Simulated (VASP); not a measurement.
Wanted: the native input for a VASP 6.6.1 run.

* Task: relaxation of shape and atoms at fixed volume
* Functional: PBEsol
* Potentials or basis: VASP PAW PBE potentials, release 64 (Hg, P)
* Cutoff: 600 eV
* k mesh: 10 × 10 × 6
* Occupations: gaussian, width 0.05 eV
* Spin: no spin polarisation
* Dipole correction: no
* Further INCAR settings: ALGO = Normal; EDIFF = 1e-06; IBRION = 2; EDIFFG = -0.01; NSW = 60; ISIF = 4

The structure of HgP lies in POSCAR:

```
HgP
1.0
    3.7001396265      0.0000000000      0.0000000000
   -1.8500698133      3.2044149141      0.0000000000
    0.0000000000      0.0000000000      6.9008838027
Hg P
2 2
Direct
    0.0000000000      0.0000000000      0.0000000000
    0.0000000000      0.0000000000      0.5000000000
    0.3333333333      0.6666666667      0.2500000000
    0.6666666667      0.3333333333      0.7500000000
```

One way to write it, as run:

INCAR

```
SYSTEM = HgP
ALGO = Normal ; EDIFF = 1E-6
EDIFFG = -0.01 ; ENCUT = 600
GGA = PS ; IBRION = 2
ISIF = 4 ; ISMEAR = 0
LASPH = .TRUE. ; LCHARG = .FALSE.
LREAL = .FALSE. ; LWAVE = .FALSE.
NELM = 60 ; NSW = 60
PREC = Accurate ; SIGMA = 0.05
```

KPOINTS

```
k-points
0
G
  10 10 6
  0 0 0
```

Potentials or basis: VASP PAW PBE potentials, release 64 (Hg, P).

The run is started by

```bash
$ cat potpaw_PBE.64/Hg/POTCAR potpaw_PBE.64/P/POTCAR > POTCAR
$ mpirun -np 1 vasp_std > vasp.out
```

It gave:

```yaml
Energy_gained_by_relaxing: 0.1 meV/atom
Ionic_steps: 3
Pressure_after_relaxing: -1.0 GPa
Band_gap_on_the_k_mesh: zero (bands 17 and 18 overlap by 2.70 eV)
```

Caveat: the PAW data sets were made with another functional, which shifts forces and pressure a little; spin-orbit coupling is left out, which moves the levels of the heavy elements.

Wall time 100 s on 1 thread of Intel(R) Xeon(R) Platinum 8488C (Sapphire Rapids), on a shared host, peak memory 0.28 GiB.
